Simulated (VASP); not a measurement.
A run of VASP 6.6.1:

INCAR

```
SYSTEM = Bi
PREC = Accurate
ENCUT = 500
EDIFF = 1E-7
ISMEAR = 0
SIGMA = 0.1
LREAL = .False.
LASPH = .True.
NELM = 120
ALGO = Normal
ISIF = 3
LWAVE = .False.
LCHARG = .False.
GGA = PS
IBRION = 2
NSW = 100
EDIFFG = -0.002
PSTRESS = 202.0
GGA_COMPAT = .False.
NELMIN = 4
```

Contents of KPOINTS:

```
regular mesh
0
Gamma
  16 16 16
  0 0 0
```

File POSCAR:

```
Bi
1.0
   -1.8276723453      1.8276723453      1.8276723453
    1.8276723453     -1.8276723453      1.8276723453
    1.8276723453      1.8276723453     -1.8276723453
Bi
1
Direct
    0.0000000000      0.0000000000      0.0000000000
```

Potentials or basis: VASP PAW PBE potentials, release 64 (Bi_d).

Run with:

```bash
$ cat potpaw_PBE.64/Bi_d/POTCAR > POTCAR
$ mpirun -np 1 vasp_std > vasp.out
```

Hardware: 1 thread of Intel Xeon 8481C, on a shared host.

Question: Estimate the wall time of this run.

Answer: Run time: 36 s on 1 thread of Intel Xeon 8481C (shared host), peak memory 0.17 GiB. Counts: scf iterations 25, k points 145, ion steps 3.
